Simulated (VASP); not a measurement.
Wanted: the native input for a VASP 6.6.1 run.

- Task: single point
- Functional: PBE
- Potentials or basis: VASP PAW PBE potentials, release 64 (Sn_d, Ga_d, In_d)
- Cutoff: 400 eV
- k mesh: 1 × 1 × 1, shifted
- Occupations: fermi-dirac, width 0.05 eV
- Spin: no spin polarisation
- Dipole correction: no
- Further INCAR settings: ALGO = Normal; EDIFF = 1e-06; NBANDS = 122; ISYM = 0

The structure of In3Ga4Sn9 lies in POSCAR:

```
In3Ga4Sn9
1.0
    7.6657200000      0.3808630000     -0.1746800000
    0.3808630000      7.4897890000      0.1940520000
   -0.1746800000      0.1940520000      7.6861450000
Sn Ga In
9 4 3
Direct
    0.6076390803      0.1365967895      0.5738133374
    0.5558778138      0.9785344029      0.1527606074
    0.9580101489      0.5321790798      0.5648607719
    0.3817476595      0.7038173987      0.3947943354
    0.7374384959      0.2937273614      0.2502628268
    0.7263526134      0.8347199293      0.7944108786
    0.2321963504      0.7898274956      0.9257400756
    0.9786070413      0.7366958040      0.2093699486
    0.1410336243      0.1259728701      0.2113160064
    1.0078075577      0.5152075503      0.9413329788
    0.1810671778      0.2237032951      0.5492534610
    0.3360331137      0.4521858377      0.1716545418
    0.3557706011      0.1358261837      0.8513165789
    0.3480447848      0.4906747188      0.7185522850
    0.8916097722      0.1798750260      0.9051843657
    1.0095768701      0.9261042836      0.5300117938
```

The input as run:

INCAR

```
  ALGO = Normal
  EDIFF = 1E-6
  ENCUT = 400
  GGA = PE
  GGA_COMPAT = F
  ISIF = 2
  ISMEAR = -1
  ISYM = 0
  LASPH = T
  LCHARG = F
  LREAL = F
  LWAVE = F
  NBANDS = 122
  NELM = 120
  PREC = Accurate
  SIGMA = 0.05
```

KPOINTS

```
Automatic mesh
0
Gamma
  1 1 1
  0.25 0.25 0.25
```

Potentials or basis: VASP PAW PBE potentials, release 64 (Sn_d, Ga_d, In_d).

Command:

```sh
$ cat potpaw_PBE.64/Sn_d/POTCAR potpaw_PBE.64/Ga_d/POTCAR potpaw_PBE.64/In_d/POTCAR > POTCAR
$ mpirun -np 1 vasp_std > vasp.out
```

Results of the run:

- Pressure: 2.8 GPa
- Largest force: 0.922 eV/Å
- Band gap on the k mesh: zero (an odd number of electrons rules out a gap without spin polarisation)

Caveat: the k points lie up to 0.84 Å⁻¹ apart, too coarse for converged energies and pressures of a metal; the atoms stand as in a frame of molecular dynamics; spin-orbit coupling is left out, which moves the levels of the heavy elements.

Wall time 87 s on 1 thread of AMD EPYC (Zen 3), with other jobs on the host, peak memory 0.32 GiB.
